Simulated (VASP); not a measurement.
## Br: single point with PBE

Crystal: Br.

```
CELL_PARAMETERS angstrom
2.98617 0.00000 0.00000
-1.49308 2.58610 0.00000
0.00000 0.00000 4.28189
ATOMIC_POSITIONS crystal
Br 0.33333 0.66667 0.25000
Br 0.66667 0.33333 0.75000
```

| Quantity | Value |
| --- | --- |
| Program | VASP 6.6.1 |
| Task | single point |
| Functional | PBE |
| Potentials or basis | VASP PAW PBE potentials, release 64 (Br) |
| Cutoff | 500 eV |
| k mesh | 15 × 15 × 8 |
| Occupations | fermi-dirac, width 0.08 eV |
| Spin | no spin polarisation |
| Dipole correction | no |
| Further INCAR settings | ALGO = Normal; EDIFF = 1e-06; NBANDS = 14 |

```json
{
 "Pressure": "47.1 GPa",
 "Band gap on the k mesh": "zero (bands 7 and 8 overlap by 3.91 eV)"
}
```

Levels at points of the mesh, in eV from the Fermi level:
```
           k point  band 3  band 4  band 5  band 6  band 7  band 8  band 9  band 10  band 11  band 12
(0.00, 0.00, 0.00)   -8.89   -0.97   -0.97    1.13    1.13    2.95    6.44    10.33    11.28    11.28
(0.00, 0.00, 0.50)   -2.92   -2.92    0.05    0.05    0.05    0.05    8.75     8.75    10.65    10.65
```

Wall time 45 s on 1 thread of Intel Xeon 8481C, on a shared host, peak memory 0.18 GiB.

Caveat: the cell stands under pressure.
